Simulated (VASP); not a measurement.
A run of VASP 6.6.1 is set up as follows.

Contents of INCAR:

```
SYSTEM = Li2IF
PREC = Accurate ; ENCUT = 750
EDIFF = 1E-6 ; ISMEAR = 0
SIGMA = 0.01 ; LREAL = .False.
LASPH = .True. ; NELM = 120
ALGO = Normal ; ISIF = 2
LWAVE = .False. ; LCHARG = .True.
LELF = .True. ; LVHAR = .True.
NBANDS = 18 ; GGA_COMPAT = .False.
```

File KPOINTS:

```
Automatic mesh
0
Gamma
  4 4 4
  0 0 0
```

File POSCAR:

```
Li2IF
1.0
    1.8859540696      1.0888560897      5.7251745259
   -1.8859540696      1.0888560897      5.7251745259
    0.0000000000     -2.1777121796      5.7251745258
F I Li
1 1 2
Direct
    1.0000000000      0.0000000000      0.0000000000
    0.5000000000      0.5000000000      0.5000000000
    0.2720042942      0.2720042942      0.2720042942
    0.7279957058      0.7279957058      0.7279957058
```

Potentials or basis: VASP PAW LDA potentials, release 64 (F, I, Li_sv).

The run is started by

```console
$ cat potpaw_LDA.64/F/POTCAR potpaw_LDA.64/I/POTCAR potpaw_LDA.64/Li_sv/POTCAR > POTCAR
$ mpirun -np 1 vasp_std > vasp.out
```

(1) What does it give for the band gap on the k mesh?

(2) Estimate the pressure.

Results:

(1) 1.78 eV.

(2) -2.7 GPa.

Caveat: the k points lie up to 0.49 Å⁻¹ apart; spin-orbit coupling is left out, which moves the levels of the heavy elements.

Timing: the LDA single point behind this (4 atoms in its input) took 63 s (wall time) on one MPI rank of Intel Xeon (Emerald Rapids). The host was shared with other jobs.
